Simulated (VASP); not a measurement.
# Os (P6_3/mmc) in VASP: further runs

Os is run at these levels: LDA; tasks: single point.

All numbers are computed with VASP 6.6.1; they aren't measurements. Logs are shortened: lines on timing, memory, paths and dates and some standing lists are left out, and cuts for length are marked.

## Step 1: The cell of the first run

The structure is hexagonal, space group P6_3/mmc (No. 194). The conventional cell has a = 2.703 Å, b = 2.703 Å, c = 4.279 Å, α = 90.00°, β = 90.00°, γ = 120.00°. Os (site symmetry -6m2) has 12 Os at 2.65 to 2.70 Å within 3.5 Å.

## Step 2: Single point, LDA

File INCAR:

```
SYSTEM = Os
PREC     = Accurate       ! precision mode
ENCUT    = 600            ! plane-wave cutoff, eV
EDIFF    = 1E-6           ! SCF threshold, eV
ISMEAR   = -1             ! smearing method
SIGMA    = 0.05           ! smearing width, eV
LREAL    = .FALSE.        ! projectors in reciprocal space
LASPH    = .TRUE.         ! aspherical terms in the spheres
NELM     = 120            ! most SCF steps
ALGO     = Normal         ! electronic algorithm
ISIF     = 2              ! what is computed and relaxed
LWAVE    = .FALSE.        ! write WAVECAR
LCHARG   = .FALSE.        ! write CHGCAR
NBANDS   = 15             ! bands
GGA_COMPAT= .FALSE.
```

File KPOINTS:

```
regular mesh
0
G
  9 9 5
  0 0 0
```

File POSCAR:

```
Os
1.0
    2.7032021049      0.0000000000      0.0000000000
   -1.3516010524      2.3410416944      0.0000000000
    0.0000000000      0.0000000000      4.2790607652
Os
2
Direct
    0.3333333333      0.6666666667      0.2500000000
    0.6666666667      0.3333333333      0.7500000000
```

Potentials or basis: VASP PAW LDA potentials, release 64 (Os).

Run with:

```sh
$ cat potpaw_LDA.64/Os/POTCAR > POTCAR
$ mpirun -np 1 vasp_std > vasp.out
```

OUTCAR:

```text
SYSTEM = Os
   PREC = Accurate
   ENCUT = 600
   EDIFF = 1E-6
   ISMEAR = -1
   LREAL = .FALSE.
   LASPH = .TRUE.
   NELM = 120
   ISIF = 2

 ion  position               nearest neighbor table
   1  0.333  0.667  0.250-   2 2.65   2 2.65   2 2.65   2 2.65   2 2.65   2 2.65
   2  0.667  0.333  0.750-   1 2.65   1 2.65   1 2.65   1 2.65   1 2.65   1 2.65

  LATTYP: Found a hexagonal cell.
 ALAT       =     2.7032021049
 C/A-ratio  =     1.5829599857

  Lattice vectors:

 A1 = (   2.7032021049,   0.0000000000,   0.0000000000)
 A2 = (  -1.3516010524,   2.3410416944,   0.0000000000)
 A3 = (   0.0000000000,   0.0000000000,   4.2790607652)

Analysis of symmetry for initial positions (statically):
=====================================================================
 Subroutine PRICEL returns:
 Original cell was already a primitive cell.

 Routine SETGRP: Setting up the symmetry group for a
 hexagonal supercell.

 Subroutine GETGRP returns: Found 24 space group operations
 (whereof 12 operations were pure point group operations)
 out of a pool of 24 trial point group operations.

The static configuration has the point symmetry D_3d.
 The point group associated with its full space group is D_6h.

Analysis of symmetry for dynamics (positions and initial velocities):
=====================================================================
 Subroutine PRICEL returns:
 Original cell was already a primitive cell.

 Routine SETGRP: Setting up the symmetry group for a
 hexagonal supercell.

 Subroutine GETGRP returns: Found 24 space group operations
 (whereof 12 operations were pure point group operations)
 out of a pool of 24 trial point group operations.

The dynamic configuration has the point symmetry D_3d.
 The point group associated with its full space group is D_6h.

 Subroutine INISYM returns: Found 24 space group operations
 (whereof 12 operations are pure point group operations),
 and found     1 'primitive' translations

----------------------------------------------------------------------------------------

                                     Primitive cell

  volume of cell :      27.0792

  direct lattice vectors                    reciprocal lattice vectors
     2.703202105  0.000000000  0.000000000     0.369931644  0.213580135  0.000000000
    -1.351601052  2.341041694  0.000000000     0.000000000  0.427160269  0.000000000
     0.000000000  0.000000000  4.279060765     0.000000000  0.000000000  0.233696144

  length of vectors
     2.703202105  2.703202105  4.279060765     0.427160269  0.427160269  0.233696144

  position of ions in fractional coordinates (direct lattice)
     0.333333333  0.666666667  0.250000000
     0.666666667  0.333333333  0.750000000

  ion indices of the primitive-cell ions
   primitive index   ion index
                 1           1
                 2           2

----------------------------------------------------------------------------------------

 KPOINTS: regular mesh

Automatic generation of k-mesh.
 Grid dimensions read from file:
 generate k-points for:    9    9    5

 Generating k-lattice:

  Cartesian coordinates                     Fractional coordinates (reciprocal lattice)
     0.041103516  0.023731126  0.000000000     0.111111111  0.000000000  0.000000000
     0.000000000  0.047462252  0.000000000     0.000000000  0.111111111  0.000000000
     0.000000000  0.000000000  0.046739229     0.000000000  0.000000000  0.200000000

  Length of vectors
     0.047462252  0.047462252  0.046739229

  Shift w.r.t. Gamma in fractional coordinates (k-lattice)
     0.000000000  0.000000000  0.000000000

 Subroutine IBZKPT returns following result:
 ===========================================

 Found     36 irreducible k-points:

 Following reciprocal coordinates:
            Coordinates               Weight
  0.000000  0.000000  0.000000      1.000000
  0.111111  0.000000  0.000000      6.000000
  0.222222  0.000000  0.000000      6.000000
  0.333333  0.000000  0.000000      6.000000
  0.444444  0.000000  0.000000      6.000000
  0.111111  0.111111  0.000000      6.000000
[... 16 lines left out ...]
  0.333333  0.222222  0.200000     24.000000
  0.333333  0.333333  0.200000      4.000000
 [... further k-points ...]
   k-points           NKPTS =     36   k-points in BZ     NKDIM =     36   number of bands    NBANDS=     15
   number of dos      NEDOS =    301   number of ions     NIONS =      2
   total plane-waves  NPLWV =  20736
   dimension x,y,z NGX =    24 NGY =   24 NGZ =   36
   dimension x,y,z NGXF=    48 NGYF=   48 NGZF=   72
   ions per type =               2
   NGX,Y,Z   is equivalent  to a cutoff of  14.76, 14.76, 13.99 a.u.
   NGXF,Y,Z  is equivalent  to a cutoff of  29.52, 29.52, 27.97 a.u.
 SYSTEM =  Os
   PREC   = accura    normal or accurate (medium, high low for compatibility)
   ISTART =      0    job   : 0-new  1-cont  2-samecut
   ICHARG =      2    charge: 1-file 2-atom 10-const
   ISPIN  =      1    spin polarized calculation?
   LNONCOLLINEAR =      F non collinear calculations
   LSORBIT =      F    spin-orbit coupling
   LASPH  =      T    aspherical Exc in radial PAW
   ENCUT  =  600.0 eV  44.10 Ry    6.64 a.u.   5.40  5.40  8.55*2*pi/ulx,y,z
   NELM   =    120;   NELMIN=  2; NELMDL= -5     # of ELM steps
   EDIFF  = 0.1E-05   stopping-criterion for ELM
   LREAL  =      F    real-space projection
   EDIFFG = 0.1E-04   stopping-criterion for IOM
   NSW    =      0    number of steps for IOM
   IBRION =     -1    ionic relax: 0-MD 1-quasi-New 2-CG
   NFREE  =      0    steps in history (QN), initial steepest desc. (CG)
   ISIF   =      2    stress and relaxation
   ISYM   =      2    0-nonsym 1-usesym 2-fastsym
   POTIM  = 0.5000    time-step for ionic-motion
   TEBEG  =    0.0;   TEEND  =   0.0 temperature during run
   PSTRESS=    0.0 pullay stress
   NELECT =      16.0000    total number of electrons
   NUPDOWN=      -1.0000    fix difference up-down
   EMIN   =  10.00;   EMAX   =-10.00  energy-range for DOS
   EFERMI =   0.00;   METHOD = LEGACY
   ISMEAR =    -1;   SIGMA  =   0.05  broadening in eV -4-tet -1-fermi 0-gaus
   EFERMI_NEDOS =   21; number of points for ismear=-14 and -15
   IALGO  =     38    algorithm
   IMIX   =      4    mixing-type and parameters
     AMIX     =   0.40;   BMIX     =  1.00
     AMIX_MAG =   1.60;   BMIX_MAG =  1.00
  volume/ion in A,a.u.               =      13.54        91.37
  Fermi-wavevector in a.u.,A,eV,Ry     =   1.373734  2.595982 25.676184  1.887146
  Thomas-Fermi vector in A             =   2.499225
   LORBIT       =      0    0 simple, 1 ext, 2 COOP (PROOUT), +10 PAW based schemes
   GGA     = CA    functional components
   LHFCALC =     F    Hartree Fock is set to
   AEXX    =    0.0000 exact exchange contribution
   IVDW    =     0    specifies the selected vdW correction
   LEPSILON=     F    determine dielectric tensor
   LRPA    =     F    only Hartree local field effects (RPA)
 non-spin polarized calculation
  energy-cutoff  :      600.00
  volume of cell :       27.08
 maximum number of plane-waves:       929
 NGX is ok and might be reduce to    24

 number of electron      16.0000000 magnetization

 Free energy of the ion-electron system (eV)
  ---------------------------------------------------
  ext. energy  EPLUGINS =         0.00000000
  ---------------------------------------------------
  free energy    TOTEN  =       -25.33540427 eV

  energy without entropy =      -25.32647466  energy(sigma->0) =      -25.33093946

 E-fermi :  10.1091     XC(G=0): -14.3632

 val. band max:       10.0962739957   @ k =   0.1111   0.1111   0.4000
 cond. band min:      10.1249822033   @ k =   0.1111   0.0000   0.4000
 fundamental gap:      0.0287082076
 Fermi energy:        10.1091233402

 k-point     1 :       0.0000    0.0000    0.0000
  band No.  band energies     occupation
      1      -1.2621      2.00000
      2       1.8188      2.00000
      3       6.6800      2.00000
      4       6.6800      2.00000
      5       6.9296      2.00000
      6       7.5603      2.00000
      7       7.5603      2.00000
      8       8.2819      2.00000
      9       8.2819      2.00000
     10      10.0359      1.62418
     11      11.6746      0.00000
     12      11.6746      0.00000
     13      19.3579      0.00000
     14      24.0060      0.00000
     15      26.7240      0.00000

 k-point     2 :       0.1111    0.0000    0.0000
  band No.  band energies     occupation
      1      -0.7502      2.00000
      2       2.2628      2.00000
      3       5.9398      2.00000
      4       7.1387      2.00000
      5       7.2333      2.00000
      6       7.4991      2.00000
      7       7.6089      2.00000
      8       7.9331      2.00000
      9       7.9893      2.00000
     10       8.6864      2.00000
     11      11.9140      0.00000
     12      13.9372      0.00000
     13      19.3079      0.00000
     14      25.0436      0.00000
     15      27.3539      0.00000

 k-point     3 :       0.2222    0.0000    0.0000
  band No.  band energies     occupation
      1       0.5826      2.00000
      2       3.0699      2.00000
      3       5.3219      2.00000
      4       5.5770      2.00000
      5       6.7386      2.00000
      6       7.2289      2.00000
      7       8.0222      2.00000
      8       8.4396      2.00000
      9       8.7151      2.00000
     10       9.1914      2.00000
     11      12.3314      0.00000
     12      17.0109      0.00000
     13      18.9877      0.00000
     14      25.3971      0.00000
     15      26.7556      0.00000

 k-point     4 :       0.3333    0.0000    0.0000
  band No.  band energies     occupation
      1       1.9790      2.00000
      2       2.8984      2.00000
      3       4.0669      2.00000
      4       5.8222      2.00000
      5       6.5952      2.00000
      6       7.1058      2.00000
      7       7.5416      2.00000
      8      10.2866      0.05585
      9      10.5729      0.00019
     10      10.8690      0.00000
     11      12.6253      0.00000
     12      18.6415      0.00000
     13      19.9117      0.00000
     14      21.4122      0.00000
     15      24.7631      0.00000
[... 307 lines left out ...]
 k-point    22 :       0.2222    0.2222    0.2000
  band No.  band energies     occupation
      1       3.0460      2.00000
      2       3.5213      2.00000
      3       4.4192      2.00000
      4       4.7404      2.00000
      5       6.4078      2.00000
      6       6.8721      2.00000
      7       7.2389      2.00000
      8       9.7629      1.99803
      9      11.1763      0.00000
     10      12.0616      0.00000
     11      13.3750      0.00000
     12      17.5416      0.00000
     13      19.7533      0.00000
     14      21.8097      0.00000
     15      24.1799      0.00000

 k-point    23 :       0.3333    0.2222    0.2000
  band No.  band energies     occupation
      1       3.0097      2.00000
      2       3.9663      2.00000
      3       4.2162      2.00000
      4       4.8702      2.00000
      5       6.1449      2.00000
      6       7.0219      2.00000
      7       8.1180      2.00000
      8      10.7075      0.00001
      9      11.1790      0.00000
     10      12.4433      0.00000
     11      15.1463      0.00000
     12      16.8195      0.00000
     13      19.6042      0.00000
     14      20.3551      0.00000
     15      23.4827      0.00000

 k-point    24 :       0.3333    0.3333    0.2000
  band No.  band energies     occupation
      1       3.4346      2.00000
      2       4.1583      2.00000
      3       4.1583      2.00000
      4       5.1547      2.00000
      5       6.3260      2.00000
      6       6.3260      2.00000
      7       8.3686      2.00000
      8      10.7705      0.00000
      9      11.5704      0.00000
     10      11.5704      0.00000
     11      16.1121      0.00000
     12      16.1121      0.00000
     13      18.6712      0.00000
     14      23.2342      0.00000
     15      23.2342      0.00000

 [... further k-points ...]

------------------------ aborting loop because EDIFF is reached ----------------------------------------

  FORCE on cell =-STRESS in cart. coord.  units (eV):
  Direction    XX          YY          ZZ          XY          YZ          ZX
  --------------------------------------------------------------------------------------
  -------------------------------------------------------------------------------------
  Total        1.0874717      1.0874717      1.0664662      0.0000000      0.0000000      0.0000000
  in kB       64.3416827     64.3416827     63.0988694      0.0000000      0.0000000      0.0000000
  external PRESSURE =      63.9274116 kB  Pullay stress =       0.0000000 kB

 VOLUME and BASIS-vectors are now :
 -----------------------------------------------------------------------------
  energy-cutoff  :      600.00
  volume of cell :       27.08
      direct lattice vectors                 reciprocal lattice vectors
     2.703202105  0.000000000  0.000000000     0.369931644  0.213580135  0.000000000
    -1.351601052  2.341041694  0.000000000     0.000000000  0.427160269  0.000000000
     0.000000000  0.000000000  4.279060765     0.000000000  0.000000000  0.233696144

 POSITION                                       TOTAL-FORCE (eV/Angst)
 -----------------------------------------------------------------------------------
     -0.00000      1.56069      1.06977         0.000000     -0.000000      0.000000
      1.35160      0.78035      3.20930        -0.000000      0.000000      0.000000
 -----------------------------------------------------------------------------------
    total drift:                               -0.000000      0.000000     -0.000000

  FREE ENERGIE OF THE ION-ELECTRON SYSTEM (eV)
  ---------------------------------------------------
  free  energy   TOTEN  =       -25.3354042722 eV

  energy  without entropy=      -25.3264746553  energy(sigma->0) =      -25.33093946
```

Run time: 18 s. Hardware: 1 thread of Intel Xeon 8259CL, shared host; peak memory 0.15 GiB.

Results:

* Free energy: -25.3354 eV
* Pressure: 6.4 GPa
* Band gap on the k mesh: zero (bands 8 and 9 overlap by 4.05 eV)

Levels at points of the mesh, in eV from the Fermi level:
| k point | band 6 | band 7 | band 8 | band 9 | band 10 | band 11 |
| --- | --- | --- | --- | --- | --- | --- |
| (0.00, 0.00, 0.00) | -2.55 | -2.55 | -1.83 | -1.83 | -0.07 | 1.57 |

Caveat: the cell stands under pressure; spin-orbit coupling is left out, which moves the levels of the heavy elements.

## Step 3: Single point, LDA

This run uses another cell than the first one, of 13.40 Å³/atom.

File INCAR:

```
PREC = Accurate
ENCUT = 600
EDIFF = 1E-6
ISMEAR = -1
SIGMA = 0.05
LREAL = False
LASPH = True
NELM = 120
ALGO = Normal
ISIF = 2
LWAVE = False
LCHARG = True
GGA = CA
LELF = True
LVHAR = True
NBANDS = 15
GGA_COMPAT = False
```

File KPOINTS:

```
Automatic mesh
0
Gamma
  9 9 5
```

File POSCAR:

```
Os
1.0
    2.6935217056      0.0000000000      0.0000000000
   -1.3467608528      2.3326582227      0.0000000000
    0.0000000000      0.0000000000      4.2655511110
Os
2
Direct
    0.3333333333      0.6666666667      0.2500000000
    0.6666666667      0.3333333333      0.7500000000
```

Potentials or basis: VASP PAW LDA potentials, release 64 (Os).

Run with:

```sh
$ cat potpaw_LDA.64/Os/POTCAR > POTCAR
$ mpirun -np 1 vasp_std > vasp.out
```

OUTCAR:

```text
PREC = Accurate
   ENCUT = 600
   EDIFF = 1E-6
   ISMEAR = -1
   LREAL = False
   LASPH = True
   NELM = 120
   ISIF = 2
   GGA = CA

 ion  position               nearest neighbor table
   1  0.333  0.667  0.250-   2 2.64   2 2.64   2 2.64   2 2.64   2 2.64   2 2.64
   2  0.667  0.333  0.750-   1 2.64   1 2.64   1 2.64   1 2.64   1 2.64   1 2.64

  LATTYP: Found a hexagonal cell.
 ALAT       =     2.6935217056
 C/A-ratio  =     1.5836334647

  Lattice vectors:

 A1 = (   2.6935217056,   0.0000000000,   0.0000000000)
 A2 = (  -1.3467608528,   2.3326582227,   0.0000000000)
 A3 = (   0.0000000000,   0.0000000000,   4.2655511110)

Analysis of symmetry for initial positions (statically):
=====================================================================
 Subroutine PRICEL returns:
 Original cell was already a primitive cell.

 Routine SETGRP: Setting up the symmetry group for a
 hexagonal supercell.

 Subroutine GETGRP returns: Found 24 space group operations
 (whereof 12 operations were pure point group operations)
 out of a pool of 24 trial point group operations.
[... 177 lines left out ...]
      4       6.7953      2.00000
      5       7.0442      2.00000
      6       7.6896      2.00000
      7       7.6896      2.00000
      8       8.4272      2.00000
      9       8.4272      2.00000
     10      10.2017      1.65146
     11      11.8679      0.00000
     12      11.8679      0.00000
     13      19.6464      0.00000
     14      24.1663      0.00000
[... 401 lines left out ...]
      2       4.2519      2.00000
      3       4.2519      2.00000
      4       5.2581      2.00000
      5       6.4443      2.00000
      6       6.4443      2.00000
      7       8.5097      2.00000
      8      10.9448      0.00000
      9      11.7634      0.00000
     10      11.7634      0.00000
     11      16.3553      0.00000
     12      16.3553      0.00000
     13      18.9430      0.00000
     14      23.5530      0.00000
     15      23.5530      0.00000

 [... further k-points ...]

------------------------ aborting loop because EDIFF is reached ----------------------------------------

  FORCE on cell =-STRESS in cart. coord.  units (eV):
  Direction    XX          YY          ZZ          XY          YZ          ZX
  --------------------------------------------------------------------------------------
  -------------------------------------------------------------------------------------
  Total        1.9355644      1.9355644      1.9144822      0.0000000     -0.0000000      0.0000000
  in kB      115.7101499    115.7101499    114.4498387      0.0000000     -0.0000000      0.0000000
  external PRESSURE =     115.2900462 kB  Pullay stress =       0.0000000 kB

 VOLUME and BASIS-vectors are now :
 -----------------------------------------------------------------------------
  energy-cutoff  :      600.00
  volume of cell :       26.80
      direct lattice vectors                 reciprocal lattice vectors
     2.693521706  0.000000000  0.000000000     0.371261163  0.214347732  0.000000000
    -1.346760853  2.332658223  0.000000000     0.000000000  0.428695464  0.000000000
     0.000000000  0.000000000  4.265551111     0.000000000  0.000000000  0.234436295

 POSITION                                       TOTAL-FORCE (eV/Angst)
 -----------------------------------------------------------------------------------
     -0.00000      1.55511      1.06639         0.000000      0.000000      0.000000
      1.34676      0.77755      3.19916        -0.000000     -0.000000      0.000000
 -----------------------------------------------------------------------------------
    total drift:                                0.000000     -0.000000     -0.000000

  FREE ENERGIE OF THE ION-ELECTRON SYSTEM (eV)
  ---------------------------------------------------
  free  energy   TOTEN  =       -25.3197175412 eV

  energy  without entropy=      -25.3109288656  energy(sigma->0) =      -25.31532320
```

stdout:

```text
POSCAR found type information on POSCAR Os
 POSCAR found :  1 types and       2 ions
 scaLAPACK will be used
 LDA part: xc-table for (Slater(with rela. corr.)+CA(PZ))
 , standard interpolation
 POSCAR, INCAR and KPOINTS ok, starting setup
 FFT: planning ... GRIDC
 FFT: planning ... GRID_SOFT
 FFT: planning ... GRID
 WAVECAR not read
 entering main loop
```

It took 19 s on 1 thread of Intel Xeon 8259CL, shared host; peak memory 0.15 GiB.

Results:

* Free energy: -25.3197 eV
* Pressure: 11.5 GPa
* Band gap on the k mesh: zero (bands 8 and 9 overlap by 4.11 eV)

Levels at points of the mesh, in eV from the Fermi level:
```
           k point  band 6  band 7  band 8  band 9  band 10  band 11
(0.00, 0.00, 0.00)   -2.59   -2.59   -1.85   -1.85    -0.08     1.59
```

Caveat: the cell stands under pressure; spin-orbit coupling is left out, which moves the levels of the heavy elements.

(Continued in part 2 of 2.)

The gap in the log of VASP goes by the Fermi energy; the results here count the filled bands.